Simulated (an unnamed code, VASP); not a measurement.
# One calculation of Ca2Hf, two programs

File INCAR:

```
SYSTEM = Ca2Hf
ALGO     = Fast           ! electronic algorithm
EDIFF    = 1E-7           ! SCF threshold, eV
EDIFFG   = -0.01          ! ionic threshold
ENCUT    = 600            ! plane-wave cutoff, eV
GGA      = PE             ! functional
IBRION   = 2              ! ionic algorithm
ISIF     = 3              ! what is computed and relaxed
ISMEAR   = 0              ! smearing method
LASPH    = .TRUE.         ! aspherical terms in the spheres
LCHARG   = .FALSE.        ! write CHGCAR
LREAL    = .FALSE.        ! projectors in reciprocal space
LWAVE    = .FALSE.        ! write WAVECAR
NELM     = 80             ! most SCF steps
NSW      = 100            ! ionic steps
PREC     = Accurate       ! precision mode
SIGMA    = 0.1            ! smearing width, eV
```

Contents of KPOINTS:

```
k-points
0
G
  6 6 6
  0 0 0
```

POSCAR

```
Ca2Hf
1.0
    6.8124893653      0.0000000000      0.0000000000
    0.0000000000      6.8124893653      0.0000000000
    0.0000000000      0.0000000000      6.8124893653
Ca Hf
4 2
Direct
    0.2500000000      0.2500000000      0.2500000000
    0.2500000000      0.7500000000      0.7500000000
    0.7500000000      0.7500000000      0.2500000000
    0.7500000000      0.2500000000      0.7500000000
    0.0000000000      0.0000000000      0.0000000000
    0.5000000000      0.5000000000      0.5000000000
```

Input for the unnamed code:

```yaml
crystal:
  lattice:
    - [6.8124893653, 0.0, 0.0]
    - [0.0, 6.8124893653, 0.0]
    - [0.0, 0.0, 6.8124893653]
  atoms:
    - { symbol: Ca, position: [0.25, 0.25, 0.25] }
    - { symbol: Ca, position: [0.25, 0.75, 0.75] }
    - { symbol: Ca, position: [0.75, 0.75, 0.25] }
    - { symbol: Ca, position: [0.75, 0.25, 0.75] }
    - { symbol: Hf, position: [0.0, 0.0, 0.0] }
    - { symbol: Hf, position: [0.5, 0.5, 0.5] }
basis:
  ecutwfc: 420
kpoints:
  mp_grid: { grid: [6, 6, 6] }
hamiltonian:
  xc: pbe
scf:
  occupations: { method: gaussian, width: 0.1 }
output:
  forces: true
  stress: true
  eigenvalues: true
relax:
  adjacent_minimum: "off"
  f_tol: 0.01
  max_steps: 80
  cell: { stress_tol: 0.05 }
```

Alike in both runs: task relaxation of cell and atoms; functional PBE; k mesh 6 × 6 × 6; occupations gaussian, width 0.1 eV; no spin polarisation.

|  | VASP | unnamed code |
| --- | --- | --- |
| version | VASP 6.6.1 | unnamed code |
| potentials or method | VASP PAW PBE potentials, release 64 (Ca_sv, Hf_pv) | scalar-relativistic, plane waves, PAW |
| plane-wave cutoff (eV) | 600 | 420 |
| valence electrons in the cell | 60 | 92 |

|  | VASP | unnamed code | unnamed code less VASP |
| --- | --- | --- | --- |
| gap on the k mesh at the Fermi level, each at its own relaxed structure (eV) | none | none | - |
| relaxed volume (Å³/atom) | 52.69 | 52.69 | 0.000 |
| relaxed length of the cell vector where the two differ most in proportion (Å) | 6.812 | 6.812 | 0.0000 |

A gap of «none» marks a metal or a gap that the smearing closes. VASP's potentials hold 60 valence electrons a cell and the unnamed code's 92, so a difference there can come from the potentials and not from the codes.

Spin-orbit coupling is off throughout. Noted on VASP's run: the relaxation stopped at its first step, so nothing moved.

How long it took:

|  | unnamed code | VASP |
| --- | --- | --- |
| wall time | 88 s | not given |
| run on | 1 thread | 1 core |
| processor | Intel Xeon Platinum 8259CL (Skylake/Cascade Lake) | Intel Xeon 6975P-C (Granite Rapids) |
| launch command | `dft run input.yaml --threads 1 --pin off --max-ram 2560MiB --backend cpu --events-out ev --progress --plain --runs-dir out` | `mpirun -np 1 vasp_std > vasp.out` |

Each time is that of a single run on a shared host, so it is rough. The unnamed code's time covers its whole relaxation, of 2 steps. The unnamed code was a development build. These times show the scale of the cost.
